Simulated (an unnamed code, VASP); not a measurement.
## BAs in VASP and in the unnamed code

The input INCAR:

```
ALGO     = Normal         # electronic algorithm
DIPOL    = 0.5 0.5 0.644
EDIFF    = 1E-6           # SCF threshold, eV
ENCUT    = 420            # plane-wave cutoff, eV
GGA      = PE             # functional
GGA_COMPAT= F            
IDIPOL   = 3            
ISIF     = 2              # what is computed and relaxed
ISMEAR   = 0              # smearing method
IVDW     = 12             # dispersion correction
LASPH    = T              # aspherical terms in the spheres
LCHARG   = F              # write CHGCAR
LDIPOL   = T            
LREAL    = F              # projectors in reciprocal space
LWAVE    = F              # write WAVECAR
NBANDS   = 11             # bands
NELM     = 120            # most SCF steps
NELMDL   = -8           
PREC     = Accurate       # precision mode
SIGMA    = 0.04           # smearing width, eV
```

KPOINTS

```
k-points
0
Gamma
  12 12 1
```

File POSCAR:

```
BAs
1.0
    3.3751401849      0.0000000000      0.0000000000
   -1.6875700924      2.9229571414      0.0000000000
    0.0000000000      0.0000000000     21.0600000000
B As
1 1
Direct
    0.3333333333      0.6666666667      0.6451215506
    0.0000000000      0.0000000000      0.6436374956
```

Input for the unnamed code:

```yaml
crystal:
  lattice:
    - [3.3751401849, 0.0, 0.0]
    - [-1.6875700924, 2.9229571414, 0.0]
    - [0.0, 0.0, 21.06]
  atoms:
    - { symbol: B, position: [0.3333333333, 0.6666666667, 0.6451215506] }
    - { symbol: As, position: [0.0, 0.0, 0.6436374956] }
basis:
  ecutwfc: 420
kpoints:
  mp_grid: { grid: [12, 12, 1] }
hamiltonian:
  xc: pbe
  dispersion: d3bj
  pseudopotentials: { kind: paw, paw: { folder: soft_1 } }
scf:
  occupations: { method: gaussian, width: 0.04 }
  n_extra_bands: 6
  max_iter: 160
output:
  forces: true
  eigenvalues: true
  write_density: true
  write_potential: true
  elf: true
  volumetric_format: npy
efield:
  axis: 3
  dipole_correction: true
```

Alike in both runs: task single point; functional PBE; dispersion D3(BJ); k mesh 12 × 12 × 1; occupations gaussian, width 0.04 eV; no spin polarisation.

|  | VASP | unnamed code |
| --- | --- | --- |
| version | VASP 6.6.1 | unnamed code |
| potentials or method | VASP PAW PBE potentials, release 64 (B, As), cutoff 420 eV | scalar-relativistic, plane waves, PAW |
| valence electrons in the cell | 8 | 18 |

The unnamed code gave:

```
gap on the k mesh at the Fermi level (eV) : 0.75
least direct gap on the mesh (eV)         : 0.75
rms of the force components (eV/Å)        : 0.022
```

Which values does VASP return?

gap on the k mesh at the Fermi level (eV): 0.75; least direct gap on the mesh (eV): 0.75; rms of the force components (eV/Å): 0.020.

Atom by atom the forces differ by 0.001 eV/Å (rms over components). VASP's potentials hold 8 valence electrons a cell and the unnamed code's 18, so a difference there can come from the potentials and not from the codes. The unnamed code's warnings: xc potential rough in thin density.

Run times:

- unnamed code: 2.7 s of wall time on 2 threads of an Arm Neoverse V2, started by `dft run input.yaml --threads 2 --pin off --max-ram 5120MiB --backend cpu --events-out ev --progress --plain --runs-dir out`.

Each run was timed once on a host shared with other jobs, which can slow it. A run may also have computed things that aren't shown. The unnamed code was a development build.
